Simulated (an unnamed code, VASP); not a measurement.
**Two plane-wave programs on La**

```xyz
2
Lattice="3.7748 0.0000 0.0000 -1.8874 3.2691 0.0000 0.0000 0.0000 6.1102" Properties=species:S:1:pos:R:3 pbc="T T T"
La    0.0000    2.1794    1.5275
La    1.8874    1.0897    4.5826
```

Change from the starting cell: volume scaled by 1.02, PAW files.

Alike in both runs: task electric field gradients; functional LDA; k mesh 11 × 11 × 6; occupations fermi-dirac, width 0.05 eV; no spin polarisation.

|  | VASP | unnamed code |
| --- | --- | --- |
| version | VASP 6.6.1 | unnamed code |
| potentials or method | VASP PAW LDA potentials, release 64 (La) | PAW with the unnamed code's default frozen-core files, scalar-relativistic |
| plane-wave cutoff (eV) | 520 | 420 |
| valence electrons in the cell | 22 | 22 |

```csv
,VASP,unnamed code,unnamed code less VASP
pressure (GPa),-3.5,-3.4,+0.05
"traceless stress, the component that is largest in VASP (GPa)",-0.12,-0.12,+0.002
size of Vzz on the site where it differs most (V/Å²),9.8,8.5,-1.29
```

LDA's correlation is that of Perdew and Zunger in VASP and of Perdew and Wang (1992) in the unnamed code.

Spin-orbit coupling is off throughout.

Cost of the runs:

- unnamed code: 5.3 s of wall time on 1 thread of an Intel Xeon 6975P-C (Granite Rapids), started by `dft run input.yaml --threads 1 --pin off --max-ram 3072MiB --backend cpu --events-out ev --progress --plain --runs-dir out`.

Each run was timed once on a shared host, so it is rough. A time includes anything else that the run computed. The unnamed code was a development build.
